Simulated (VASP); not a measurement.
Input of a VASP 6.6.1 run:

INCAR

```
PREC     = Accurate       # precision mode
ENCUT    = 520            # plane-wave cutoff, eV
EDIFF    = 1E-7           # SCF threshold, eV
ISMEAR   = -1             # smearing method
SIGMA    = 0.05           # smearing width, eV
LREAL    = False          # projectors in reciprocal space
LASPH    = True           # aspherical terms in the spheres
NELM     = 100            # most SCF steps
ALGO     = Normal         # electronic algorithm
ISIF     = 2              # what is computed and relaxed
LWAVE    = False          # write WAVECAR
LCHARG   = True           # write CHGCAR
GGA      = PE             # functional
LELF     = True           # ELF
LVHAR    = True         
NBANDS   = 21             # bands
```

KPOINTS

```
Automatic mesh
0
Gamma
  15 15 15
```

POSCAR

```
Sn
1.0
   -2.8563261551      2.8563261551      1.5581786438
    2.8563261551     -2.8563261551      1.5581786438
    2.8563261551      2.8563261551     -1.5581786438
Sn
2
Direct
    0.0000000000      0.0000000000      0.0000000000
    0.7500000000      0.2500000000      0.5000000000
```

Potentials or basis: VASP PAW PBE potentials, release 64 (Sn_d).

Launch:

```sh
$ cat potpaw_PBE.64/Sn_d/POTCAR > POTCAR
$ mpirun -np 1 vasp_std > vasp.out
```

Q: Predict the pressure.

A: 6.9 GPa.

Q: What does it give for the band gap on the k mesh?

A: Zero (bands 14 and 15 overlap by 4.65 eV).

Stress tensor (GPa, compression positive):
```
7.27 0.00 0.00
0.00 7.27 0.00
0.00 0.00 6.07
```

Caveat: the cell stands under pressure; spin-orbit coupling is left out, which moves the levels of the heavy elements.

Run time: the PBE single point behind this (2 atoms in its input) needed 4.8 min on one MPI rank of AMD EPYC 7R13 (Zen 3). The host was shared with other jobs.
